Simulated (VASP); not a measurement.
Input of a VASP 6.6.1 run:

Contents of POSCAR:

```
ZrTeSe
1.0
    3.8274348673      0.0000000000      0.0000000000
   -1.9137174337      3.3146558264      0.0000000000
    0.0000000000      0.0000000000     31.6293141208
Zr Se Te
1 1 1
Direct
    0.3333333333      0.6666666667      0.2886784339
    0.6666666667      0.3333333333      0.3378524803
    0.6666666667      0.3333333333      0.2271075776
```

INCAR.step1

```
SYSTEM = ZrTeSe
PREC = Accurate ; ENCUT = 520
EDIFF = 1E-5 ; ISMEAR = 0
SIGMA = 0.01 ; LREAL = .False.
LASPH = .True. ; NELM = 100
ALGO = Normal ; ISIF = 2
LWAVE = .True. ; LCHARG = .False.
LDIPOL = .True. ; IDIPOL = 3
DIPOL = 0.5 0.5 0.285 ; NBANDS = 19
GGA = PE
```

INCAR.step2

```
SYSTEM = ZrTeSe
PREC = Accurate ; ENCUT = 520
EDIFF = 1E-6 ; ISMEAR = 0
SIGMA = 0.01 ; LREAL = .False.
LASPH = .True. ; NELM = 100
ALGO = Normal ; ISIF = 2
LWAVE = .False. ; LCHARG = .False.
LDIPOL = .True. ; IDIPOL = 3
DIPOL = 0.5 0.5 0.285 ; GGA = PE
LHFCALC = .True. ; HFSCREEN = 0.2079
PRECFOCK = Normal ; NBANDS = 19
ISTART = 1
```

Contents of KPOINTS:

```
Automatic mesh
0
Gamma
  6 6 1
  0 0 0
```

Potentials or basis: VASP PAW PBE potentials, release 64 (Zr_sv, Se, Te).

Launch:

```sh
$ cat potpaw_PBE.64/Zr_sv/POTCAR potpaw_PBE.64/Se/POTCAR potpaw_PBE.64/Te/POTCAR > POTCAR
$ cp INCAR.step1 INCAR
$ mpirun -np 1 vasp_std > vasp.out
$ cp INCAR.step2 INCAR
$ mpirun -np 1 vasp_std > vasp.out
```

Predict the largest force.

0.217 eV/Å.

Predict the band gap on the k mesh.

1.06 eV (least direct gap 1.46 eV).

Forces on the atoms (eV/Å):
```
Zr   0.000  0.000 -0.121
Se   0.000  0.000 -0.096
Te   0.000  0.000  0.217
```

Caveat: the PAW data sets were made with another functional, which shifts forces and pressure a little; spin-orbit coupling is left out, which moves the levels of the heavy elements.

Cost: the HSE06 single point behind this (3 atoms in its input) took 1.9 h on one MPI rank of virtual AMD Turin. The host was shared with other jobs, which can slow a run.
